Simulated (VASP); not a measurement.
# Si (Immm) in VASP: single point with PBE

Aim: the single point of Si with PBE.

Everything below comes from runs of VASP 6.6.1. Logs are shortened: lines on timing, memory, paths and dates and some standing lists are left out, and cuts for length are marked.

### 1 The cell of the first run

The typed cell holds 1 atom: a = 2.688 Å, b = 2.688 Å, c = 2.688 Å, α = 120.77°, β = 104.15°, γ = 104.12°.

The cell was generated, and may not be a known phase.

### 2 Single point, PBE

File INCAR:

```
PREC = Accurate
ENCUT = 520
EDIFF = 1E-7
ISMEAR = 0
SIGMA = 0.1
LREAL = False
LASPH = True
NELM = 80
ALGO = Normal
ISIF = 2
LWAVE = False
LCHARG = False
GGA = PE
NBANDS = 8
```

File KPOINTS:

```
Automatic mesh
0
Gamma
  28 28 28
```

File POSCAR:

```
Si
1.0
   -1.3282011189      1.6520011416      1.6525658311
    1.3282011189     -1.6520011416      1.6525658311
    1.3282011189      1.6520011416     -1.6525658311
Si
1
Direct
    0.0000000000      0.0000000000      0.0000000000
```

Potentials or basis: VASP PAW PBE potentials, release 64 (Si).

Launch:

```console
> cat potpaw_PBE.64/Si/POTCAR > POTCAR
> mpirun -np 1 vasp_std > vasp.out
```

OUTCAR:

```text
PREC = Accurate
   ENCUT = 520
   EDIFF = 1E-7
   ISMEAR = 0
   LREAL = False
   LASPH = True
   NELM = 80
   ISIF = 2
   GGA = PE

 ion  position               nearest neighbor table
   1  0.000  0.000  0.000-

  LATTYP: Found a body centered orthorhombic cell.
 ALAT       =     2.6564022378
 B/A-ratio  =     1.2437883978
 C/A-ratio  =     1.2442135514

  Lattice vectors:

 A1 = (  -1.3282011189,   1.6520011416,   1.6525658311)
 A2 = (   1.3282011189,  -1.6520011416,   1.6525658311)
 A3 = (   1.3282011189,   1.6520011416,  -1.6525658311)

Analysis of symmetry for initial positions (statically):
=====================================================================
 Subroutine PRICEL returns:
 Original cell was already a primitive cell.

 Routine SETGRP: Setting up the symmetry group for a
 body centered orthorhombic supercell.

 Subroutine GETGRP returns: Found  8 space group operations
 (whereof  8 operations were pure point group operations)
 out of a pool of  8 trial point group operations.

The static configuration has the point symmetry D_2h.

Analysis of symmetry for dynamics (positions and initial velocities):
=====================================================================
 Subroutine PRICEL returns:
 Original cell was already a primitive cell.

 Routine SETGRP: Setting up the symmetry group for a
 body centered orthorhombic supercell.

 Subroutine GETGRP returns: Found  8 space group operations
 (whereof  8 operations were pure point group operations)
 out of a pool of  8 trial point group operations.

The dynamic configuration has the point symmetry D_2h.

 Subroutine INISYM returns: Found  8 space group operations
 (whereof  8 operations are pure point group operations),
 and found     1 'primitive' translations

----------------------------------------------------------------------------------------

                                     Primitive cell

  volume of cell :      14.5042

  direct lattice vectors                    reciprocal lattice vectors
    -1.328201119  1.652001142  1.652565831     0.000000000  0.302663229  0.302559808
     1.328201119 -1.652001142  1.652565831     0.376449013  0.000000000  0.302559808
     1.328201119  1.652001142 -1.652565831     0.376449013  0.302663229  0.000000000

  length of vectors
     2.687787159  2.687787159  2.687787159     0.427957320  0.482966144  0.483030941

  position of ions in fractional coordinates (direct lattice)
     0.000000000  0.000000000  0.000000000

  ion indices of the primitive-cell ions
   primitive index   ion index
                 1           1

----------------------------------------------------------------------------------------

 KPOINTS: Automatic mesh

Automatic generation of k-mesh.
 Grid dimensions read from file:
 generate k-points for:   28   28   28

 Generating k-lattice:

  Cartesian coordinates                     Fractional coordinates (reciprocal lattice)
     0.000000000  0.010809401  0.010805707     0.035714286  0.000000000  0.000000000
     0.013444608  0.000000000  0.010805707     0.000000000  0.035714286  0.000000000
     0.013444608  0.010809401  0.000000000     0.000000000  0.000000000  0.035714286

  Length of vectors
     0.015284190  0.017248791  0.017251105

  Shift w.r.t. Gamma in fractional coordinates (k-lattice)
     0.000000000  0.000000000  0.000000000

 Subroutine IBZKPT returns following result:
 ===========================================

 Found   3060 irreducible k-points:

 Following reciprocal coordinates:
            Coordinates               Weight
  0.000000  0.000000  0.000000      1.000000
  0.035714 -0.000000  0.000000      4.000000
  0.071429 -0.000000  0.000000      4.000000
  0.107143 -0.000000  0.000000      4.000000
  0.142857 -0.000000  0.000000      4.000000
  0.178571 -0.000000  0.000000      4.000000
[... 16 lines left out ...]
  0.250000  0.035714  0.000000      8.000000
  0.285714  0.035714  0.000000      8.000000
 [... further k-points ...]
   k-points           NKPTS =   3060   k-points in BZ     NKDIM =   3060   number of bands    NBANDS=      8
   number of dos      NEDOS =    301   number of ions     NIONS =      1
   total plane-waves  NPLWV =   8000
   dimension x,y,z NGX =    20 NGY =   20 NGZ =   20
   dimension x,y,z NGXF=    40 NGYF=   40 NGZF=   40
   ions per type =               1
   NGX,Y,Z   is equivalent  to a cutoff of  12.37, 12.37, 12.37 a.u.
   NGXF,Y,Z  is equivalent  to a cutoff of  24.74, 24.74, 24.74 a.u.
 SYSTEM =  unknown system
   PREC   = accura    normal or accurate (medium, high low for compatibility)
   ISTART =      0    job   : 0-new  1-cont  2-samecut
   ICHARG =      2    charge: 1-file 2-atom 10-const
   ISPIN  =      1    spin polarized calculation?
   LNONCOLLINEAR =      F non collinear calculations
   LSORBIT =      F    spin-orbit coupling
   LASPH  =      T    aspherical Exc in radial PAW
   ENCUT  =  520.0 eV  38.22 Ry    6.18 a.u.   5.00  5.00  5.00*2*pi/ulx,y,z
   NELM   =     80;   NELMIN=  2; NELMDL= -5     # of ELM steps
   EDIFF  = 0.1E-06   stopping-criterion for ELM
   LREAL  =      F    real-space projection
   EDIFFG = 0.1E-05   stopping-criterion for IOM
   NSW    =      0    number of steps for IOM
   IBRION =     -1    ionic relax: 0-MD 1-quasi-New 2-CG
   NFREE  =      0    steps in history (QN), initial steepest desc. (CG)
   ISIF   =      2    stress and relaxation
   ISYM   =      2    0-nonsym 1-usesym 2-fastsym
   POTIM  = 0.5000    time-step for ionic-motion
   TEBEG  =    0.0;   TEEND  =   0.0 temperature during run
   PSTRESS=    0.0 pullay stress
   NELECT =       4.0000    total number of electrons
   NUPDOWN=      -1.0000    fix difference up-down
   EMIN   =  10.00;   EMAX   =-10.00  energy-range for DOS
   EFERMI =   0.00;   METHOD = LEGACY
   ISMEAR =     0;   SIGMA  =   0.10  broadening in eV -4-tet -1-fermi 0-gaus
   EFERMI_NEDOS =   21; number of points for ismear=-14 and -15
   IALGO  =     38    algorithm
   IMIX   =      4    mixing-type and parameters
     AMIX     =   0.40;   BMIX     =  1.00
     AMIX_MAG =   1.60;   BMIX_MAG =  1.00
  volume/ion in A,a.u.               =      14.50        97.88
  Fermi-wavevector in a.u.,A,eV,Ry     =   1.065607  2.013706 15.449672  1.135519
  Thomas-Fermi vector in A             =   2.201164
   LORBIT       =      0    0 simple, 1 ext, 2 COOP (PROOUT), +10 PAW based schemes
   GGA     = PE    functional components
   LHFCALC =     F    Hartree Fock is set to
   AEXX    =    0.0000 exact exchange contribution
   IVDW    =     0    specifies the selected vdW correction
   LEPSILON=     F    determine dielectric tensor
   LRPA    =     F    only Hartree local field effects (RPA)
 non-spin polarized calculation
 Gauss-broadening in eV      SIGMA  =   0.10
  energy-cutoff  :      520.00
  volume of cell :       14.50
 maximum number of plane-waves:       417
   NGX =  9   NGY =  9   NGZ =  9

 number of electron       4.0000000 magnetization

 Free energy of the ion-electron system (eV)
  ---------------------------------------------------
  ext. energy  EPLUGINS =         0.00000000
  ---------------------------------------------------
  free energy    TOTEN  =        -4.94070218 eV

  energy without entropy =       -4.93847580  energy(sigma->0) =       -4.93958899

 E-fermi :  10.0734     XC(G=0): -11.1724

 val. band max:       10.0706432287   @ k =   0.1786   0.4643   0.1429
 cond. band min:      10.0756000242   @ k =  -0.3214   0.3214   0.2500
 fundamental gap:      0.0049567955
 Fermi energy:        10.0733737149

 k-point     1 :       0.0000    0.0000    0.0000
  band No.  band energies     occupation
      1      -4.3197      2.00000
      2      19.4594      0.00000
      3      19.7585      0.00000
      4      19.7599      0.00000
      5      22.7673      0.00000
      6      23.5764      0.00000
      7      25.2611      0.00000
      8      25.2674      0.00000

 k-point     2 :       0.0357   -0.0000    0.0000
  band No.  band energies     occupation
      1      -4.2859      2.00000
      2      18.3748      0.00000
      3      19.7802      0.00000
      4      20.5877      0.00000
      5      22.9271      0.00000
      6      23.3053      0.00000
      7      25.1827      0.00000
      8      25.5901      0.00000

 k-point     3 :       0.0714   -0.0000    0.0000
  band No.  band energies     occupation
      1      -4.1846      2.00000
      2      17.0275      0.00000
      3      19.8428      0.00000
      4      21.1942      0.00000
      5      22.7741      0.00000
      6      23.3583      0.00000
      7      24.9556      0.00000
      8      26.2850      0.00000

 k-point     4 :       0.1071   -0.0000    0.0000
  band No.  band energies     occupation
      1      -4.0160      2.00000
      2      15.6266      0.00000
      3      19.9450      0.00000
      4      21.5351      0.00000
      5      22.2087      0.00000
      6      23.8622      0.00000
      7      24.6244      0.00000
      8      27.1222      0.00000

 k-point     5 :       0.1429   -0.0000    0.0000
  band No.  band energies     occupation
      1      -3.7802      2.00000
      2      14.2166      0.00000
      3      20.0837      0.00000
      4      21.6678      0.00000
      5      21.7532      0.00000
      6      24.2344      0.00000
      7      24.2613      0.00000
      8      27.5626      0.00000

 k-point     6 :       0.1786   -0.0000    0.0000
  band No.  band energies     occupation
      1      -3.4776      2.00000
      2      12.8222      0.00000
      3      20.2538      0.00000
      4      21.1686      0.00000
      5      21.9113      0.00000
      6      23.8228      0.00000
      7      24.5391      0.00000
      8      27.0589      0.00000

 k-point     7 :       0.2143   -0.0000    0.0000
  band No.  band energies     occupation
      1      -3.1086      2.00000
      2      11.4581      0.00000
      3      20.4481      0.00000
      4      20.7176      0.00000
      5      22.0191      0.00000
      6      23.4163      0.00000
      7      24.7643      0.00000
      8      26.6407      0.00000

 k-point     8 :       0.2500   -0.0000    0.0000
  band No.  band energies     occupation
      1      -2.6740      2.00000
      2      10.1339      0.39182
      3      20.3176      0.00000
      4      20.6565      0.00000
      5      22.0708      0.00000
      6      23.0333      0.00000
      7      25.0105      0.00000
      8      26.3181      0.00000

 k-point     9 :       0.2857   -0.0000    0.0000
  band No.  band energies     occupation
      1      -2.1746      2.00000
      2       8.8563      2.00000
      3      19.9700      0.00000
      4      20.8659      0.00000
      5      22.0668      0.00000
      6      22.6859      0.00000
      7      25.3240      0.00000
      8      26.1028      0.00000

 k-point    10 :       0.3214   -0.0000    0.0000
  band No.  band energies     occupation
      1      -1.6117      2.00000
      2       7.6304      2.00000
      3      19.6753      0.00000
      4      21.0615      0.00000
      5      22.0200      0.00000
      6      22.3824      0.00000
      7      25.7191      0.00000
      8      26.0072      0.00000
[... 78 lines left out ...]
 k-point    18 :       0.0714    0.0357    0.0000
  band No.  band energies     occupation
      1      -4.0740      2.00000
      2      16.3449      0.00000
      3      19.6391      0.00000
      4      21.5309      0.00000
      5      22.0511      0.00000
      6      24.0155      0.00000
      7      24.5511      0.00000
      8      26.4490      0.00000

 k-point    19 :       0.1071    0.0357    0.0000
  band No.  band energies     occupation
      1      -3.8718      2.00000
      2      14.9449      0.00000
      3      19.7590      0.00000
      4      21.2945      0.00000
      5      22.0953      0.00000
      6      24.1494      0.00000
      7      24.3931      0.00000
      8      27.3583      0.00000

 k-point    20 :       0.1429    0.0357    0.0000
  band No.  band energies     occupation
      1      -3.6025      2.00000
      2      13.5444      0.00000
      3      19.9145      0.00000
      4      20.8525      0.00000
      5      22.2369      0.00000
      6      23.7581      0.00000
      7      24.6687      0.00000
      8      27.7108      0.00000

 k-point    21 :       0.1786    0.0357    0.0000
  band No.  band energies     occupation
      1      -3.2668      2.00000
      2      12.1657      0.00000
      3      20.0944      0.00000
      4      20.4107      0.00000
      5      22.3415      0.00000
      6      23.3769      0.00000
      7      24.8866      0.00000
      8      27.2804      0.00000

 k-point    22 :       0.2143    0.0357    0.0000
  band No.  band energies     occupation
      1      -2.8650      2.00000
      2      10.8217      0.00000
      3      19.9983      0.00000
      4      20.2882      0.00000
      5      22.3868      0.00000
      6      23.0467      0.00000
      7      25.1002      0.00000
      8      26.9093      0.00000

 k-point    23 :       0.2500    0.0357    0.0000
  band No.  band energies     occupation
      1      -2.3979      2.00000
      2       9.5208      2.00000
      3      19.6336      0.00000
      4      20.4657      0.00000
      5      22.3656      0.00000
      6      22.7949      0.00000
      7      25.3594      0.00000
      8      26.6199      0.00000

 k-point    24 :       0.2857    0.0357    0.0000
  band No.  band energies     occupation
      1      -1.8667      2.00000
      2       8.2689      2.00000
      3      19.3166      0.00000
      4      20.6020      0.00000
      5      22.3077      0.00000
      6      22.6247      0.00000
      7      25.6727      0.00000
      8      26.4427      0.00000

 [... further k-points ...]

------------------------ aborting loop because EDIFF is reached ----------------------------------------

  FORCE on cell =-STRESS in cart. coord.  units (eV):
  Direction    XX          YY          ZZ          XY          YZ          ZX
  --------------------------------------------------------------------------------------
  -------------------------------------------------------------------------------------
  Total       -0.0069270     -0.0002757     -0.0029058      0.0000000      0.0000000      0.0000000
  in kB       -0.7651827     -0.0304542     -0.3209857      0.0000000      0.0000000      0.0000000
  external PRESSURE =      -0.3722075 kB  Pullay stress =       0.0000000 kB

 VOLUME and BASIS-vectors are now :
 -----------------------------------------------------------------------------
  energy-cutoff  :      520.00
  volume of cell :       14.50
      direct lattice vectors                 reciprocal lattice vectors
    -1.328201119  1.652001142  1.652565831     0.000000000  0.302663229  0.302559808
     1.328201119 -1.652001142  1.652565831     0.376449013  0.000000000  0.302559808
     1.328201119  1.652001142 -1.652565831     0.376449013  0.302663229  0.000000000

 POSITION                                       TOTAL-FORCE (eV/Angst)
 -----------------------------------------------------------------------------------
      0.00000      0.00000      0.00000         0.000000      0.000000     -0.000000
 -----------------------------------------------------------------------------------
    total drift:                                0.000000      0.000000     -0.000000

  FREE ENERGIE OF THE ION-ELECTRON SYSTEM (eV)
  ---------------------------------------------------
  free  energy   TOTEN  =        -4.9407021810 eV

  energy  without entropy=       -4.9384757995  energy(sigma->0) =       -4.93958899
```

Wall time 2 min (1 thread of Intel Xeon Platinum 8559C (Emerald Rapids), shared host); peak memory 0.38 GiB.

Results:

| Quantity | Value |
| --- | --- |
| Free energy | -4.9407 eV |
| Pressure | 0.0 GPa |
| Band gap on the k mesh | zero (bands 2 and 3 overlap by 13.03 eV) |
